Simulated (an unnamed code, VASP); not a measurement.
Two plane-wave programs on NbSb

```
Nb Sb
1.0
    -3.58087   -0.00005    0.00008
    -0.00024    0.00013   -6.53941
     0.00010   -7.18196    0.00007
Nb Sb
4 4
Direct
  0.50000 0.12971 0.00000
  0.49999 0.12974 0.50001
  0.00001 0.87027 0.75000
  0.00000 0.87028 0.24999
  0.50001 0.67100 0.00000
  0.50001 0.67101 0.49999
  0.99999 0.32900 0.75002
  0.99999 0.32899 0.25000
```

Change from the starting cell: cell x2, atoms moved at random (sigma 0.15 Å) and cell strained at random (1.5 %), then relaxed without symmetry.

Alike in both runs: functional PBE; k mesh 6 × 4 × 4; occupations gaussian, width 0.2 eV; no spin polarisation.

The unnamed code relaxed the structure, and its values are those at the end. VASP's run is a single point on that final structure, the one shown.

```csv
,VASP,unnamed code
version,VASP 6.6.1,unnamed code
potentials or method,"VASP PAW PBE potentials, release 64 (Nb_sv, Sb), cutoff 520 eV","scalar-relativistic, plane waves, PAW"
valence electrons in the cell,72,112
```

```tsv
	VASP	unnamed code	unnamed code less VASP
gap on the k mesh at the Fermi level (eV)	none	none	-
pressure (GPa)	-0.2	0.0	+0.22
rms of the force components (eV/Å)	0.008	0.010	+0.0012
```

A gap of «none» marks a metal or a gap that the smearing closes. With one functional, cell and mesh, what is left measures potentials, basis and numerics. VASP's potentials hold 72 valence electrons a cell and the unnamed code's 112, so a difference there can come from the potentials and not from the codes.

Spin-orbit coupling is off throughout.

How long it took:

- unnamed code: 7.6 min of wall time on 1 thread of an Arm Neoverse V1, started by `dft run input.yaml --threads 1 --pin off --max-ram 3072MiB --backend cpu --events-out ev --progress --plain --runs-dir out`.

Each time is that of a single run on a shared host, so it is rough. The unnamed code's time covers its whole relaxation, of 7 steps. The unnamed code was a development build. These times show the scale of the cost.
